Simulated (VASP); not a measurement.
# MoS2 in VASP: single point with PBEsol

Aim: the single point of MoS2 with PBEsol.

Program: VASP 6.6.1. These are calculated values, not measurements. Logs are shortened: lines on timing, memory, paths and dates and some standing lists are left out, and cuts for length are marked.

### Step 1. The cell of the first run

The cell holds a sheet with vacuum, 3 atoms: a = 3.141 Å, b = 3.141 Å, c = 30.040 Å, α = 90.00°, β = 90.00°, γ = 120.00°.

### Step 2. Single point, PBEsol

INCAR reads:

```
  PREC = Accurate
  ENCUT = 400
  EDIFF = 1E-6
  ISMEAR = 0
  SIGMA = 0.03
  LREAL = F
  LASPH = T
  NELM = 120
  ALGO = Normal
  ISIF = 2
  LWAVE = F
  LCHARG = F
  LDIPOL = T
  IDIPOL = 3
  DIPOL = 0.5 0.5 0.285
  GGA = PS
  NBANDS = 20
  GGA_COMPAT = F
  NELMDL = -8
```

KPOINTS reads:

```
regular mesh
0
Gamma
  12 12 1
```

POSCAR reads:

```
MoS2
1.0
    3.1406560522      0.0000000000      0.0000000000
   -1.5703280261      2.7198879258      0.0000000000
    0.0000000000      0.0000000000     30.0399999981
S Mo
2 1
Direct
    0.6666666667      0.3333333333      0.2330742900
    0.6666666667      0.3333333333      0.3368325010
    0.3333333333      0.6666666667      0.2849533955
```

Potentials or basis: VASP PAW PBE potentials, release 64 (S, Mo_sv).

Launch:

```
> cat potpaw_PBE.64/S/POTCAR potpaw_PBE.64/Mo_sv/POTCAR > POTCAR
> mpirun -np 1 vasp_std > vasp.out
```

OUTCAR:

```text
PREC = Accurate
   ENCUT = 400
   EDIFF = 1E-6
   ISMEAR = 0
   LREAL = F
   LASPH = T
   NELM = 120
   ISIF = 2
   GGA = PS
   NELMDL = -8

 ion  position               nearest neighbor table
   1  0.667  0.333  0.233-   3 2.39   3 2.39   3 2.39
   2  0.667  0.333  0.337-   3 2.39   3 2.39   3 2.39
   3  0.333  0.667  0.285-   1 2.39   2 2.39   1 2.39   2 2.39   1 2.39   2 2.39

  LATTYP: Found a hexagonal cell.
 ALAT       =     3.1406560522
 C/A-ratio  =     9.5648805532

  Lattice vectors:

 A1 = (   3.1406560522,   0.0000000000,   0.0000000000)
 A2 = (  -1.5703280261,   2.7198879258,   0.0000000000)
 A3 = (   0.0000000000,   0.0000000000,  30.0399999981)

Analysis of symmetry for initial positions (statically):
=====================================================================
 Subroutine PRICEL returns:
 Original cell was already a primitive cell.

 Routine SETGRP: Setting up the symmetry group for a
 hexagonal supercell.

 Subroutine GETGRP returns: Found 12 space group operations
 (whereof  6 operations were pure point group operations)
 out of a pool of 24 trial point group operations.

The static configuration has the point symmetry C_3v.
 The point group associated with its full space group is D_3h.

Analysis of symmetry for dynamics (positions and initial velocities):
=====================================================================
 Subroutine PRICEL returns:
 Original cell was already a primitive cell.

 Routine SETGRP: Setting up the symmetry group for a
 hexagonal supercell.

 Subroutine GETGRP returns: Found 12 space group operations
 (whereof  6 operations were pure point group operations)
 out of a pool of 24 trial point group operations.

The dynamic configuration has the point symmetry C_3v.
 The point group associated with its full space group is D_3h.

 Subroutine INISYM returns: Found 12 space group operations
 (whereof  6 operations are pure point group operations),
 and found     1 'primitive' translations

----------------------------------------------------------------------------------------

                                     Primitive cell

  volume of cell :     256.6087

  direct lattice vectors                    reciprocal lattice vectors
     3.140656052  0.000000000  0.000000000     0.318404812  0.183831104  0.000000000
    -1.570328026  2.719887926  0.000000000     0.000000000  0.367662208  0.000000000
     0.000000000  0.000000000 30.039999998     0.000000000  0.000000000  0.033288948

  length of vectors
     3.140656052  3.140656052 30.039999998     0.367662208  0.367662208  0.033288948

  position of ions in fractional coordinates (direct lattice)
     0.666666667  0.333333333  0.233074290
     0.666666667  0.333333333  0.336832501
     0.333333333  0.666666667  0.284953395

  ion indices of the primitive-cell ions
   primitive index   ion index
                 1           1
                 2           2
                 3           3

----------------------------------------------------------------------------------------

 KPOINTS: regular mesh

Automatic generation of k-mesh.
 Grid dimensions read from file:
 generate k-points for:   12   12    1

 Generating k-lattice:

  Cartesian coordinates                     Fractional coordinates (reciprocal lattice)
     0.026533734  0.015319259  0.000000000     0.083333333  0.000000000  0.000000000
     0.000000000  0.030638517  0.000000000     0.000000000  0.083333333  0.000000000
     0.000000000  0.000000000  0.033288948     0.000000000  0.000000000  1.000000000

  Length of vectors
     0.030638517  0.030638517  0.033288948

  Shift w.r.t. Gamma in fractional coordinates (k-lattice)
     0.000000000  0.000000000  0.000000000

 Subroutine IBZKPT returns following result:
 ===========================================

 Found     19 irreducible k-points:

 Following reciprocal coordinates:
            Coordinates               Weight
  0.000000  0.000000  0.000000      1.000000
  0.083333 -0.000000  0.000000      6.000000
  0.166667  0.000000  0.000000      6.000000
  0.250000  0.000000  0.000000      6.000000
  0.333333  0.000000  0.000000      6.000000
  0.416667  0.000000  0.000000      6.000000
[... 11 lines left out ...]
  0.333333  0.250000  0.000000     12.000000
  0.333333  0.333333  0.000000      2.000000
   k-points           NKPTS =     19   k-points in BZ     NKDIM =     19   number of bands    NBANDS=     20
   number of dos      NEDOS =    301   number of ions     NIONS =      3
   total plane-waves  NPLWV =  78400
   dimension x,y,z NGX =    20 NGY =   20 NGZ =  196
   dimension x,y,z NGXF=    40 NGYF=   40 NGZF=  392
   ions per type =               2   1
   NGX,Y,Z   is equivalent  to a cutoff of  10.59, 10.59, 10.85 a.u.
   NGXF,Y,Z  is equivalent  to a cutoff of  21.17, 21.17, 21.69 a.u.
 SYSTEM =  unknown system
   PREC   = accura    normal or accurate (medium, high low for compatibility)
   ISTART =      0    job   : 0-new  1-cont  2-samecut
   ICHARG =      2    charge: 1-file 2-atom 10-const
   ISPIN  =      1    spin polarized calculation?
   LNONCOLLINEAR =      F non collinear calculations
   LSORBIT =      F    spin-orbit coupling
   LASPH  =      T    aspherical Exc in radial PAW
   ENCUT  =  400.0 eV  29.40 Ry    5.42 a.u.   5.12  5.12 48.99*2*pi/ulx,y,z
   NELM   =    120;   NELMIN=  2; NELMDL= -8     # of ELM steps
   EDIFF  = 0.1E-05   stopping-criterion for ELM
   LREAL  =      F    real-space projection
   EDIFFG = 0.1E-04   stopping-criterion for IOM
   NSW    =      0    number of steps for IOM
   IBRION =     -1    ionic relax: 0-MD 1-quasi-New 2-CG
   NFREE  =      0    steps in history (QN), initial steepest desc. (CG)
   ISIF   =      2    stress and relaxation
   ISYM   =      2    0-nonsym 1-usesym 2-fastsym
   POTIM  = 0.5000    time-step for ionic-motion
   TEBEG  =    0.0;   TEEND  =   0.0 temperature during run
   PSTRESS=    0.0 pullay stress
   NELECT =      26.0000    total number of electrons
   NUPDOWN=      -1.0000    fix difference up-down
   EMIN   =  10.00;   EMAX   =-10.00  energy-range for DOS
   EFERMI =   0.00;   METHOD = LEGACY
   ISMEAR =     0;   SIGMA  =   0.03  broadening in eV -4-tet -1-fermi 0-gaus
   EFERMI_NEDOS =   21; number of points for ismear=-14 and -15
   IALGO  =     38    algorithm
   IMIX   =      4    mixing-type and parameters
     AMIX     =   0.40;   BMIX     =  1.00
     AMIX_MAG =   1.60;   BMIX_MAG =  1.00
  volume/ion in A,a.u.               =      85.54       577.23
  Fermi-wavevector in a.u.,A,eV,Ry     =   0.763207  1.442252  7.925182  0.582484
  Thomas-Fermi vector in A             =   1.862838
   LORBIT       =      0    0 simple, 1 ext, 2 COOP (PROOUT), +10 PAW based schemes
   GGA     = PS    functional components
   LHFCALC =     F    Hartree Fock is set to
   AEXX    =    0.0000 exact exchange contribution
   IVDW    =     0    specifies the selected vdW correction
   LEPSILON=     F    determine dielectric tensor
   LRPA    =     F    only Hartree local field effects (RPA)
 non-spin polarized calculation
 Gauss-broadening in eV      SIGMA  =   0.03
  energy-cutoff  :      400.00
  volume of cell :      256.61
 maximum number of plane-waves:      4686
   NGX = 11   NGY = 11   NGZ = 97

 dipolmoment           0.000000      0.000000     -0.000006 electrons x Angstroem

 number of electron      26.0000005 magnetization

 dipolmoment           0.000000      0.000000      0.000004 electrons x Angstroem

 Free energy of the ion-electron system (eV)
  ---------------------------------------------------
  ext. energy  EPLUGINS =         0.00000000
  ---------------------------------------------------
  free energy    TOTEN  =       -23.42293042 eV

  energy without entropy =      -23.42293042  energy(sigma->0) =      -23.42293042

 E-fermi :  -2.9691     XC(G=0):  -2.6015

 val. band max:       -3.2935176756   @ k =   0.3333   0.3333   0.0000
 cond. band min:      -1.4823370937   @ k =   0.3333   0.3333   0.0000
 fundamental gap:      1.8111805819
 Fermi energy:        -2.9690708654

 k-point     1 :       0.0000    0.0000    0.0000
  band No.  band energies     occupation
      1     -63.9872      2.00000
      2     -38.2026      2.00000
      3     -37.9382      2.00000
      4     -37.9382      2.00000
      5     -17.5146      2.00000
      6     -16.1539      2.00000
[... 12 lines left out ...]
     19       2.3489      0.00000
     20       2.7049      0.00000

 k-point     2 :       0.0833   -0.0000    0.0000
  band No.  band energies     occupation
      1     -63.9842      2.00000
      2     -38.1966      2.00000
      3     -37.9678      2.00000
      4     -37.9449      2.00000
      5     -17.4048      2.00000
      6     -16.1089      2.00000
[... 12 lines left out ...]
     19       2.4887      0.00000
     20       2.8564      0.00000

 k-point     3 :       0.1667    0.0000    0.0000
  band No.  band energies     occupation
      1     -63.9759      2.00000
      2     -38.1805      2.00000
      3     -38.0490      2.00000
      4     -37.9632      2.00000
      5     -17.0920      2.00000
      6     -15.9813      2.00000
[... 12 lines left out ...]
     19       2.8977      0.00000
     20       3.2809      0.00000

 k-point     4 :       0.2500    0.0000    0.0000
  band No.  band energies     occupation
      1     -63.9645      2.00000
      2     -38.1584      2.00000
      3     -38.1582      2.00000
      4     -37.9883      2.00000
      5     -16.6274      2.00000
      6     -15.7932      2.00000
[... 314 lines left out ...]
 k-point    18 :       0.3333    0.2500    0.0000
  band No.  band energies     occupation
      1     -63.9375      2.00000
      2     -38.2969      2.00000
      3     -38.1641      2.00000
      4     -38.1058      2.00000
      5     -15.2741      2.00000
      6     -15.2188      2.00000
[... 12 lines left out ...]
     19       5.0016      0.00000
     20       6.0875      0.00000

 k-point    19 :       0.3333    0.3333    0.0000
  band No.  band energies     occupation
      1     -63.9360      2.00000
      2     -38.2645      2.00000
      3     -38.2147      2.00000
      4     -38.1028      2.00000
      5     -15.1873      2.00000
      6     -15.1732      2.00000
[... 12 lines left out ...]
     19       4.3406      0.00000
     20       6.3811      0.00000

------------------------ aborting loop because EDIFF is reached ----------------------------------------

 vacuum level on the upper side and lower side of the slab       (xc-potential included)        -0.007        -0.007

  FORCE on cell =-STRESS in cart. coord.  units (eV):
  Direction    XX          YY          ZZ          XY          YZ          ZX
  --------------------------------------------------------------------------------------
  -------------------------------------------------------------------------------------
  Total       -0.0900130     -0.0900130     -0.1074653      0.0000000      0.0000000      0.0000000
  in kB       -0.5620107     -0.5620107     -0.6709769      0.0000000      0.0000000      0.0000000
  external PRESSURE =      -0.5983328 kB  Pullay stress =       0.0000000 kB

 VOLUME and BASIS-vectors are now :
 -----------------------------------------------------------------------------
  energy-cutoff  :      400.00
  volume of cell :      256.61
      direct lattice vectors                 reciprocal lattice vectors
     3.140656052  0.000000000  0.000000000     0.318404812  0.183831104  0.000000000
    -1.570328026  2.719887926  0.000000000     0.000000000  0.367662208  0.000000000
     0.000000000  0.000000000 30.039999998     0.000000000  0.000000000  0.033288948

 POSITION                                       TOTAL-FORCE (eV/Angst)
 -----------------------------------------------------------------------------------
      1.57033      0.90663      7.00155         0.000000      0.000000     -0.002067
      1.57033      0.90663     10.11845        -0.000000      0.000000      0.002067
     -0.00000      1.81326      8.56000         0.000000     -0.000000      0.000000
 -----------------------------------------------------------------------------------
    total drift:                                0.000001     -0.000000      0.000062

  FREE ENERGIE OF THE ION-ELECTRON SYSTEM (eV)
  ---------------------------------------------------
  free  energy   TOTEN  =       -23.4229304210 eV

  energy  without entropy=      -23.4229304210  energy(sigma->0) =      -23.42293042

 vacuum level on the upper side and lower side of the slab         2.638         2.638
```

Wall time 2 min (1 thread of Intel Xeon 8259CL, shared host); peak memory 0.29 GiB.

Results:

- Free energy: -23.4229 eV
- Band gap on the k mesh: 1.81 eV

Forces in eV/Å, atoms in the order of the input:
```
S    0.000  0.000 -0.002
S    0.000  0.000  0.002
Mo   0.000  0.000  0.000
```

Caveat: the PAW data sets were made with another functional, which shifts forces and pressure a little.
